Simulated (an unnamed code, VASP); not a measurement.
## One calculation of CsSn2N3, two programs

```
Cs Sn N
1.0
     6.03598    0.00000    0.00000
    -3.01799    5.22731    0.00000
     0.00000    0.00000    3.67542
Cs Sn N
1 2 3
Direct
  0.00000 0.00000 0.00000
  0.33333 0.66667 0.00000
  0.66667 0.33333 0.00000
  0.50000 0.00000 0.50000
  0.50000 0.50000 0.50000
  0.00000 0.50000 0.50000
```

Alike in both runs: task relaxation of cell and atoms; functional PBE; k mesh 3 × 3 × 6; occupations gaussian, width 0.1 eV; no spin polarisation.

```csv
,VASP,unnamed code
version,VASP 6.6.1,unnamed code
potentials or method,"VASP PAW PBE potentials, release 64 (Cs_sv, Sn_d, N), cutoff 600 eV","scalar-relativistic, plane waves, PAW"
valence electrons in the cell,52,52
```

|  | VASP | unnamed code | unnamed code less VASP |
| --- | --- | --- | --- |
| gap on the k mesh at the Fermi level, each at its own relaxed structure (eV) | none | none | - |
| relaxed volume (Å³/atom) | 16.08 | 16.04 | -0.038 |
| relaxed cell length with the largest relative difference (Å) | 3.052 | 3.049 | -0.0026 |

A gap of «none» marks a metal or a gap that the smearing closes.

The k mesh is coarse, so the values compare programs but aren't converged. Neither program's run includes spin-orbit coupling. Noted on VASP's run: the volume moved by over 15 %.

Time and hardware:

- unnamed code: 27 s of wall time on 1 thread of an Arm Neoverse V1, started by `dft run input.yaml --threads 1 --pin off --max-ram 2560MiB --backend cpu --events-out ev --progress --plain --runs-dir out`.

Each time is that of a single run on a host shared with other jobs, which can slow it. The unnamed code's time covers its whole relaxation, of 8 steps. The unnamed code was a development build.
